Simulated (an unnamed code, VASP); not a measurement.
One calculation of MnO2, two programs

Contents of INCAR:

```
SYSTEM = MnO2
ALGO = Normal
EDIFF = 1E-6
ENCUT = 700
GGA = PE
GGA_COMPAT = .FALSE.
ISIF = 2
ISMEAR = 0
ISPIN = 2
LASPH = .TRUE.
LCHARG = .TRUE.
LDAU = .TRUE.
LDAUJ = 0 0
LDAUL = 2 -1
LDAUPRINT = 1
LDAUTYPE = 2
LDAUU = 2 0
LELF = .TRUE.
LMAXMIX = 4
LORBIT = 11
LREAL = .FALSE.
LVHAR = .TRUE.
LWAVE = .FALSE.
MAGMOM = 2.89 -0.01 -0.01
NBANDS = 24
NELM = 200
PREC = Accurate
SIGMA = 0.05
```

KPOINTS

```
k-points
0
G
  8 8 4
  0 0 0
```

File POSCAR:

```
MnO2
1.0
    2.7513669000      0.0000000000      0.0000000000
   -1.3756834500      2.3827536300      0.0000000000
    0.0000000000      0.0000000000      4.4385258500
Mn O
1 2
Direct
    0.0000000000      0.0000000000      0.0000000000
    0.3333333333      0.6666666667      0.2520000000
    0.6666666667      0.3333333333      0.7480000000
```

Input for the unnamed code:

```yaml
crystal:
  lattice:
    - [2.7513669, 0.0, 0.0]
    - [-1.37568345, 2.38275363, 0.0]
    - [0.0, 0.0, 4.43852585]
  atoms:
    - { symbol: Mn, position: [0.0, 0.0, 0.0], spin: 1.0 }
    - { symbol: O, position: [0.3333333333, 0.6666666667, 0.252] }
    - { symbol: O, position: [0.6666666667, 0.3333333333, 0.748] }
basis:
  ecutwfc: 420
  ecutrho_ratio: 4
kpoints:
  mp_grid: { grid: [8, 8, 4] }
hamiltonian:
  xc: pbe
  hubbard:
    sites:
      - { site: 0, l: d, u_eff: 2.0, starting_ns: [{ spin: up, occupation_matrix: s0up }, { spin: down, occupation_matrix: s0down }] }
    occupation_matrices:
      s0up:
        matrix:
          - [0.02, 0.0, 0.0, 0.0, 0.0]
          - [0.0, 0.02, 0.0, 0.0, 0.0]
          - [0.0, 0.0, 0.02, 0.0, 0.0]
          - [0.0, 0.0, 0.0, 0.97, 0.0]
          - [0.0, 0.0, 0.0, 0.0, 0.97]
      s0down:
        matrix:
          - [0.02, 0.0, 0.0, 0.0, 0.0]
          - [0.0, 0.02, 0.0, 0.0, 0.0]
          - [0.0, 0.0, 0.02, 0.0, 0.0]
          - [0.0, 0.0, 0.0, 0.02, 0.0]
          - [0.0, 0.0, 0.0, 0.0, 0.97]
    ns_hold: until_converged
scf:
  occupations: { method: gaussian, width: 0.05 }
  lower_state_search: "off"
  max_iter: 150
output:
  forces: true
  stress: true
  eigenvalues: true
  populations: true
  hubbard: { sites: [{ site: 0, l: d }] }
magnetization:
  spin_polarized: true
```

Alike in both runs: task single point; functional PBE; k mesh 8 × 8 × 4; occupations gaussian, width 0.05 eV; collinear spin; Hubbard terms Mn d U = 2.0 eV.

|  | VASP | unnamed code |
| --- | --- | --- |
| version | VASP 6.6.1 | unnamed code |
| potentials or method | VASP PAW PBE potentials, release 64 (Mn_sv, O) | scalar-relativistic, plane waves, PAW |
| plane-wave cutoff (eV) | 700 | 420 |
| valence electrons in the cell | 27 | 27 |

|  | VASP | unnamed code | unnamed code less VASP |
| --- | --- | --- | --- |
| gap on the k mesh at the Fermi level (eV) | 1.40 | 1.44 | +0.047 |
| least direct gap on the mesh (eV) | 1.84 | 1.77 | -0.070 |
| pressure (GPa) | 2.4 | 3.2 | +0.78 |
| traceless stress, the component that is largest in VASP (GPa) | -20.45 | -20.55 | -0.096 |
| rms of the force components (eV/Å) | 1.104 | 1.084 | -0.0197 |
| net moment per atom (μB) | 1.00 | 1.00 | 0.000 |
| size of the moment on the site where the two differ most (μB) | 2.85 | 2.63 | -0.223 |

Site moments also hang on the region over which each program counts them. The programs project onto different local orbitals, so the same U acts differently, and such runs can settle in different states. Atom by atom the forces differ by 0.020 eV/Å (rms over components). The unnamed code's warnings: specified occupation not kept, symmetry narrowed by occupation matrices.

Run times:

|  | unnamed code | VASP |
| --- | --- | --- |
| wall time | 5.2 s | not given |
| run on | 2 threads | 1 core |
| processor | Intel Xeon Platinum 8488C (Sapphire Rapids) | AMD EPYC 9R45 (Zen 5) |
| launch command | `dft run input.yaml --threads 2 --pin off --max-ram 3072MiB --backend cpu --events-out ev --progress --plain --runs-dir out` | `mpirun -np 1 vasp_std > vasp.out` |

Each time is that of a single run on a shared host, so it is rough. A time includes anything else that the run computed. The unnamed code was a development build. These times show the scale of the cost.
